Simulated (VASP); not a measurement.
Input of a VASP 6.6.1 run:

File INCAR:

```
SYSTEM = Pt
  PREC = Accurate
  ENCUT = 500
  EDIFF = 1E-7
  ISMEAR = -1
  SIGMA = 0.1
  LREAL = .FALSE.
  LASPH = .TRUE.
  NELM = 120
  ALGO = Normal
  ISIF = 3
  LWAVE = .FALSE.
  LCHARG = .FALSE.
  IBRION = 2
  NSW = 60
  EDIFFG = -0.1
  GGA_COMPAT = .FALSE.
  NELMIN = 4
```

Contents of KPOINTS:

```
regular mesh
0
G
  17 17 17
  0 0 0
```

Contents of POSCAR:

```
Pt
1.0
    2.5173555025      0.0000000000      0.0000000000
    0.0000000000      2.5173555025      0.0000000000
    0.0000000000      0.0000000000      2.5173555025
Pt
1
Direct
    0.0000000000      0.0000000000      0.0000000000
```

Potentials or basis: VASP PAW LDA potentials, release 64 (Pt).

Command:

```bash
$ cat potpaw_LDA.64/Pt/POTCAR > POTCAR
$ mpirun -np 1 vasp_std > vasp.out
```

**Question.** Predict the relaxed cell.

**Answer.** a = 2.572 Å, b = 2.572 Å, c = 2.572 Å, α = 90.00°, β = 90.00°, γ = 90.00°.

**Question.** What does it give for the relaxed volume?

**Answer.** 17.02 Å³/atom.

**Question.** What does it give for the space group after relaxing (to 0.1 Å)?

**Answer.** Pm-3m (No. 221).

**Question.** Estimate the band gap on the k mesh.

**Answer.** Zero (bands 5 and 6 overlap by 3.23 eV).

Final structure:
```yaml
crystal:
  lattice:
    - [2.57242, 0.00000, 0.00000]
    - [0.00000, 2.57242, 0.00000]
    - [0.00000, 0.00000, 2.57242]
  atoms:
    - { symbol: Pt, position: [0.00000, 0.00000, 0.00000] }
```

Caveat: spin-orbit coupling is left out, which moves the levels of the heavy elements.

Timing: the LDA cell relaxation behind this took 42 s on one MPI rank of Intel Xeon (Emerald Rapids). The host was shared with other jobs.
